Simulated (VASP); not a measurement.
## LaH: single point with PBE

LaH:

```xyz
8
Lattice="-2.6324 0.0000 -2.6324 -2.6324 -5.2647 2.6324 -2.6324 5.2647 2.6324" Properties=species:S:1:pos:R:3 pbc="T T T"
La   -5.2647    2.6324    2.6324
La   -2.6324    0.0000   -2.6324
La   -2.6324    0.0000    2.6324
La   -5.2647   -2.6324    2.6324
H    -2.6324   -2.6324    2.6324
H    -2.6324    0.0000    0.0000
H    -5.2647    0.0000    2.6324
H    -2.6324    2.6324    2.6324
```

| Property | Result |
| --- | --- |
| Program | VASP 6.6.1 |
| Task | single point |
| Functional | PBE |
| Potentials or basis | VASP PAW PBE potentials, release 64 (La, H) |
| Cutoff | 520 eV |
| k mesh | 6 × 4 × 4 |
| Occupations | gaussian, width 0.2 eV |
| Spin | no spin polarisation |

* Pressure: 0.0 GPa
* Band gap on the k mesh: zero (bands 24 and 25 overlap by 0.80 eV)

Levels at points of the mesh, in eV from the Fermi level:
| k point | band 22 | band 23 | band 24 | band 25 | band 26 | band 27 |
| --- | --- | --- | --- | --- | --- | --- |
| (0.00, 0.00, 0.00) | -2.15 | -1.68 | 0.77 | 0.77 | 0.77 | 0.77 |
| (0.50, 0.00, 0.00) | -0.78 | 0.04 | 0.04 | 0.18 | 0.18 | 0.19 |
| (0.00, 0.50, 0.00) | -0.93 | -0.49 | -0.49 | 0.71 | 0.71 | 1.17 |
| (0.50, 0.50, 0.00) | -0.94 | -0.94 | -0.94 | 0.71 | 0.71 | 0.71 |
| (0.00, 0.50, 0.50) | -0.78 | -0.74 | -0.74 | 0.04 | 0.04 | 0.62 |
| (0.50, 0.50, 0.50) | -2.15 | -1.68 | -1.68 | 0.77 | 0.77 | 0.77 |

Wall time 7 min on 1 thread of Oxide Virtual Turin-like Processor, with other jobs on the host, peak memory 0.29 GiB.

Caveat: spin-orbit coupling is left out, which moves the levels of the heavy elements.
